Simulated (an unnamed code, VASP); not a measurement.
# Be3ZnSe4 in VASP and in the unnamed code

```
Be Zn Se
1.0
     5.31897    0.00000    0.00000
     0.00000    5.31897    0.00000
     0.00000    0.00000    5.31897
Be Zn Se
3 1 4
Direct
  0.50000 0.50000 0.00000
  0.50000 0.00000 0.50000
  0.00000 0.50000 0.50000
  0.00000 0.00000 0.00000
  0.26293 0.73707 0.73707
  0.73707 0.73707 0.26293
  0.73707 0.26293 0.73707
  0.26293 0.26293 0.26293
```

Alike in both runs: functional PBE; k mesh 3 × 3 × 3; occupations gaussian, width 0.15 eV; no spin polarisation.

The unnamed code relaxed the structure, and its values are those at the end. VASP's run is a single point on that final structure, the one shown.

```csv
,VASP,unnamed code
version,VASP 6.6.1,unnamed code
potentials or method,"VASP PAW PBE potentials, release 64 (Be, Zn, Se)","scalar-relativistic, plane waves, PAW"
plane-wave cutoff (eV),600,420
valence electrons in the cell,42,82
```

The unnamed code gave:

- gap on the k mesh at the Fermi level (eV): 2.75
- least direct gap on the mesh (eV): 2.75
- pressure (GPa): 0.1
- rms of the force components (eV/Å): 0.007

What did VASP give for the same quantities?

gap on the k mesh at the Fermi level (eV): 2.74; least direct gap on the mesh (eV): 2.74; pressure (GPa): 0.3; rms of the force components (eV/Å): 0.002.

VASP's potentials hold 42 valence electrons a cell and the unnamed code's 82, so a difference there can come from the potentials and not from the codes.

Run times:

- unnamed code: 6.9 s of wall time on 1 thread of an Intel Xeon 6975P-C (Granite Rapids), started by `dft run input.yaml --threads 1 --pin off --max-ram 2560MiB --backend cpu --events-out ev --progress --plain --runs-dir out`.

Each run was timed once on a shared host, so it is rough. The unnamed code's time covers its whole relaxation, of 4 steps. The unnamed code was a development build.
